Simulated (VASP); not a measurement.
# KTaO3 (Pm-3m) in VASP: further runs, part 2 of 2

VASP 6.6.1. The steps go on from the part before.

## (4) Single point, r2SCAN

This run uses another cell than the first one, of 12.19 Å³/atom.

POSCAR reads:

```
KTaO3
1.0
    3.9356574700      0.0000000000      0.0000000000
    0.0000000000      3.9356574700      0.0000000000
    0.0000000000      0.0000000000      3.9356574700
K Ta O
1 1 3
Direct
    0.5000000000      0.5000000000      0.5000000000
    0.0000000000      0.0000000000      0.0000000000
    0.5000000000      0.0000000000      0.0000000000
    0.0000000000      0.5000000000      0.0000000000
    0.0000000000      0.0000000000      0.5000000000
```

INCAR.step1 reads:

```
SYSTEM = KTaO3
PREC = Accurate
ENCUT = 770
ISMEAR = -1
SIGMA = 0.02
LREAL = .FALSE.
LASPH = .TRUE.
NELM = 120
NBANDS = 28
GGA = PE
ALGO = Normal
EDIFF = 1E-5
LWAVE = .TRUE.
LCHARG = .FALSE.
GGA_COMPAT = .FALSE.
```

INCAR.step2 reads:

```
SYSTEM = KTaO3
PREC = Accurate
ENCUT = 770
EDIFF = 1E-6
ISMEAR = -1
SIGMA = 0.02
LREAL = .FALSE.
LASPH = .TRUE.
NELM = 120
ALGO = Normal
ISIF = 2
LWAVE = .FALSE.
LCHARG = .TRUE.
METAGGA = R2SCAN
LMIXTAU = .TRUE.
LELF = .TRUE.
LVHAR = .TRUE.
NBANDS = 28
ISTART = 1
GGA_COMPAT = .FALSE.
```

KPOINTS reads:

```
Automatic mesh
0
G
  8 8 8
  0 0 0
```

Potentials or basis: VASP PAW PBE potentials, release 64 (K_sv, Ta_sv_GW, O).

Launch:

```
$ cat potpaw_PBE.64/K_sv/POTCAR potpaw_PBE.64/Ta_sv_GW/POTCAR potpaw_PBE.64/O/POTCAR > POTCAR
$ cp INCAR.step1 INCAR
$ mpirun -np 1 vasp_std > vasp.out
$ cp INCAR.step2 INCAR
$ mpirun -np 1 vasp_std > vasp.out
```

OUTCAR:

```text
SYSTEM = KTaO3
   PREC = Accurate
   ENCUT = 770
   EDIFF = 1E-6
   ISMEAR = -1
   LREAL = .FALSE.
   LASPH = .TRUE.
   NELM = 120
   ISIF = 2
   METAGGA = R2SCAN
   ISTART = 1

 ion  position               nearest neighbor table
   1  0.500  0.500  0.500-   3 2.78   4 2.78   5 2.78   3 2.78   4 2.78   3 2.78   5 2.78   3 2.78
                             4 2.78   5 2.78   4 2.78   5 2.78   2 3.41   2 3.41   2 3.41   2 3.41
   2  0.000  0.000  0.000-   3 1.97   4 1.97   5 1.97   5 1.97   4 1.97   3 1.97   1 3.41   1 3.41
                             1 3.41   1 3.41   1 3.41   1 3.41   1 3.41   1 3.41
   3  0.500  0.000  0.000-   2 1.97   2 1.97   1 2.78   1 2.78   1 2.78   1 2.78
   4  0.000  0.500  0.000-   2 1.97   2 1.97   1 2.78   1 2.78   1 2.78   1 2.78
   5  0.000  0.000  0.500-   2 1.97   2 1.97   1 2.78   1 2.78   1 2.78   1 2.78

  LATTYP: Found a simple cubic cell.
 ALAT       =     3.9356574700

  Lattice vectors:

 A1 = (   3.9356574700,   0.0000000000,   0.0000000000)
 A2 = (   0.0000000000,   3.9356574700,   0.0000000000)
 A3 = (   0.0000000000,   0.0000000000,   3.9356574700)

Analysis of symmetry for initial positions (statically):
=====================================================================
 Subroutine PRICEL returns:
 Original cell was already a primitive cell.

 Routine SETGRP: Setting up the symmetry group for a
 simple cubic supercell.

 Subroutine GETGRP returns: Found 48 space group operations
 (whereof 48 operations were pure point group operations)
 out of a pool of 48 trial point group operations.

The static configuration has the point symmetry O_h .

Analysis of symmetry for dynamics (positions and initial velocities):
=====================================================================
 Subroutine PRICEL returns:
 Original cell was already a primitive cell.

 Routine SETGRP: Setting up the symmetry group for a
 simple cubic supercell.

 Subroutine GETGRP returns: Found 48 space group operations
 (whereof 48 operations were pure point group operations)
[... 124 lines left out ...]
   EFERMI_NEDOS =   21; number of points for ismear=-14 and -15
   IALGO  =     38    algorithm
   IMIX   =      4    mixing-type and parameters
     AMIX     =   0.40;   BMIX     =  1.00
     AMIX_MAG =   1.60;   BMIX_MAG =  1.00
  volume/ion in A,a.u.               =      12.19        82.28
  Fermi-wavevector in a.u.,A,eV,Ry     =   1.422583  2.688292 27.534677  2.023742
  Thomas-Fermi vector in A             =   2.543271
   LORBIT       =      0    0 simple, 1 ext, 2 COOP (PROOUT), +10 PAW based schemes
   METAGGA = R2SCAN    functional components
   LHFCALC =     F    Hartree Fock is set to
   AEXX    =    0.0000 exact exchange contribution
   IVDW    =     0    specifies the selected vdW correction
   LEPSILON=     F    determine dielectric tensor
   LRPA    =     F    only Hartree local field effects (RPA)
 non-spin polarized calculation
  energy-cutoff  :      770.00
  volume of cell :       60.96
 maximum number of plane-waves:      3016
 NGX is ok and might be reduce to    36

 number of electron      40.0000010 magnetization

 Free energy of the ion-electron system (eV)
  ---------------------------------------------------
  ext. energy  EPLUGINS =         0.00000000
  ---------------------------------------------------
  free energy    TOTEN  =       -89.73427285 eV

  energy without entropy =      -89.73427285  energy(sigma->0) =      -89.73427285

 E-fermi :   3.7553     XC(G=0): -11.8802

 val. band max:        3.1495276816   @ k =   0.5000   0.5000   0.5000
 cond. band min:       5.8698861614   @ k =   0.0000   0.0000   0.0000
 fundamental gap:      2.7203584798
 Fermi energy:         3.7553192904

 k-point     1 :       0.0000    0.0000    0.0000
  band No.  band energies     occupation
      1     -66.1060      2.00000
      2     -31.8421      2.00000
      3     -31.8421      2.00000
      4     -31.8421      2.00000
      5     -25.2524      2.00000
      6     -15.5263      2.00000
[... 733 lines left out ...]
     27      14.8258      0.00000
     28      14.9914      0.00000

 [... further k-points ...]
[... 5 lines left out ...]
  --------------------------------------------------------------------------------------
  -------------------------------------------------------------------------------------
  Total        3.7160595      3.7160595      3.7160595     -0.0000000      0.0000000     -0.0000000
  in kB       97.6655412     97.6655412     97.6655412     -0.0000000      0.0000000     -0.0000000
  external PRESSURE =      97.6655412 kB  Pullay stress =       0.0000000 kB

 VOLUME and BASIS-vectors are now :
 -----------------------------------------------------------------------------
  energy-cutoff  :      770.00
  volume of cell :       60.96
      direct lattice vectors                 reciprocal lattice vectors
     3.935657470  0.000000000  0.000000000     0.254087153  0.000000000  0.000000000
     0.000000000  3.935657470  0.000000000     0.000000000  0.254087153  0.000000000
     0.000000000  0.000000000  3.935657470     0.000000000  0.000000000  0.254087153

 POSITION                                       TOTAL-FORCE (eV/Angst)
 -----------------------------------------------------------------------------------
      1.96783      1.96783      1.96783         0.000000      0.000000      0.000000
      0.00000      0.00000      0.00000         0.000000      0.000000      0.000000
      1.96783      0.00000      0.00000         0.000000      0.000000      0.000000
      0.00000      1.96783      0.00000         0.000000      0.000000      0.000000
      0.00000      0.00000      1.96783         0.000000      0.000000      0.000000
 -----------------------------------------------------------------------------------
    total drift:                                0.000000      0.000000     -0.000000

  FREE ENERGIE OF THE ION-ELECTRON SYSTEM (eV)
  ---------------------------------------------------
  free  energy   TOTEN  =       -89.7342728539 eV

  energy  without entropy=      -89.7342728539  energy(sigma->0) =      -89.73427285
```

OSZICAR.step1:

```text
N       E                     dE             d eps       ncg     rms          rms(c)
DAV:   1     0.424636540749E+03    0.42464E+03   -0.28446E+04  1960   0.196E+03
DAV:   2    -0.271630055871E+02   -0.45180E+03   -0.43516E+03  2492   0.441E+02
DAV:   3    -0.528982466351E+02   -0.25735E+02   -0.25620E+02  2604   0.110E+02
DAV:   4    -0.537625987486E+02   -0.86435E+00   -0.86271E+00  3360   0.142E+01
DAV:   5    -0.537667772848E+02   -0.41785E-02   -0.41781E-02  2516   0.103E+00    0.564E+01
DAV:   6    -0.436402309029E+02    0.10127E+02   -0.42081E+01  2188   0.367E+01    0.107E+02
DAV:   7    -0.438720014372E+02   -0.23177E+00   -0.18538E+00  2552   0.737E+00    0.684E+01
DAV:   8    -0.435759151860E+02    0.29609E+00   -0.13640E+00  2228   0.635E+00    0.690E+01
DAV:   9    -0.434854823048E+02    0.90433E-01   -0.47987E-01  2324   0.463E+00    0.847E+01
DAV:  10    -0.434963718192E+02   -0.10890E-01   -0.74499E-02  2320   0.165E+00    0.900E+01
DAV:  11    -0.434937264209E+02    0.26454E-02   -0.58844E-03  2592   0.615E-01    0.112E+02
DAV:  12    -0.434885778320E+02    0.51486E-02   -0.86471E-04  2480   0.184E-01    0.105E+02
DAV:  13    -0.434736719537E+02    0.14906E-01   -0.23147E-02  2200   0.101E+00    0.750E+01
DAV:  14    -0.434628791265E+02    0.10793E-01   -0.15644E-02  2744   0.807E-01    0.260E+01
DAV:  15    -0.434593377975E+02    0.35413E-02   -0.12197E-02  2444   0.645E-01    0.447E+00
DAV:  16    -0.434592419045E+02    0.95893E-04   -0.13406E-03  2916   0.206E-01    0.659E-01
DAV:  17    -0.434591527711E+02    0.89133E-04   -0.27654E-04  2532   0.976E-02    0.138E-01
DAV:  18    -0.434591518570E+02    0.91409E-06   -0.37537E-05  2188   0.369E-02
   1 F= -.43459152E+02 E0= -.43459152E+02  d E =-.126265E-13
```

Run time: 4.8 min. Hardware: 1 thread of Intel Xeon Platinum 8259CL at 2.50GHz (Skylake/Cascade Lake), shared host; peak memory 0.29 GiB.

What came out:

* Free energy: -89.7343 eV
* Pressure: 9.8 GPa
* Band gap on the k mesh: 2.72 eV (least direct gap 3.35 eV)

Caveat: the cell stands under pressure; the PAW data sets were made with another functional, which shifts forces and pressure a little; spin-orbit coupling is left out, which moves the levels of the heavy elements.

## (5) Overview

```tsv
task	potentials or basis	cell	cutoff (eV)	gap on the mesh (eV)	pressure (GPa)
relaxation of the atoms	VASP PAW PBE potentials, release 64 (K_sv, Ta_pv, O)	atoms relaxed from a = 3.908 Å, 5 atoms	520	2.75	16.2
relaxation of the atoms	VASP PAW PBE potentials, release 64 (K_sv, Ta_pv, O)	atoms relaxed from a = 3.936 Å, 5 atoms	520	2.70	10.6
single point	VASP PAW PBE potentials, release 64 (K_sv, Ta_sv_GW, O)	a = 3.936 Å, 5 atoms	770	2.72	9.8
```

Alike in all rows: level r2SCAN; no spin polarisation; k mesh 8 × 8 × 8; smearing fermi-dirac 0.02 eV.

Caveats: the PAW data sets were made with another functional, which shifts forces and pressure a little; spin-orbit coupling is left out, which moves the levels of the heavy elements; the relaxation stopped at its first step, so nothing moved (at least some runs); the cell stands under pressure (at least some runs).

Total energies depend on the potentials used, so only differences within one code and one set of settings carry meaning.
